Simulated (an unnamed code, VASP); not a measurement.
## TiTe2: VASP beside the unnamed code

```
Ti Te
1.0
     3.78809    0.00000    0.00000
    -1.89404    3.28058    0.00000
     0.00000    0.00000   31.03482
Ti Te
1 2
Direct
  0.00000 0.00000 0.29000
  0.33333 0.66667 0.34503
  0.66667 0.33333 0.23496
```

Alike in both runs: task single point; functional PBE; k mesh 12 × 12 × 1; occupations fermi-dirac, width 0.02 eV; no spin polarisation.

|  | VASP | unnamed code |
| --- | --- | --- |
| version | VASP 6.6.1 | unnamed code |
| potentials or method | VASP PAW PBE potentials, release 64 (Ti_sv, Te) | plane waves, PAW |
| plane-wave cutoff (eV) | 520 | 420 |
| valence electrons in the cell | 24 | 44 |

|  | VASP | unnamed code | unnamed code less VASP |
| --- | --- | --- | --- |
| rms of the force components (eV/Å) | 0.079 | 0.075 | -0.0044 |

Atom by atom the forces differ by 0.004 eV/Å (rms over components). With one functional, cell and mesh, what is left measures potentials, basis and numerics. VASP's potentials hold 24 valence electrons a cell and the unnamed code's 44, so a difference there can come from the potentials and not from the codes.

Spin-orbit coupling is off throughout.

How long it took:

|  | VASP | unnamed code |
| --- | --- | --- |
| wall time | not given | 7.2 s |
| run on | 1 core | 2 threads |
| processor | Intel Xeon 6975P-C (Granite Rapids) | AMD EPYC 7R13 (Zen 3) |
| launch command | `mpirun -np 1 vasp_std > vasp.out` | `dft run input.yaml --threads 2 --pin off --max-ram 20275MiB --backend cpu --events-out ev --progress --plain --runs-dir out` |

Each time is that of a single run on a shared host, so it is rough. A time includes anything else that the run computed. The unnamed code was a development build. These times show the scale of the cost.
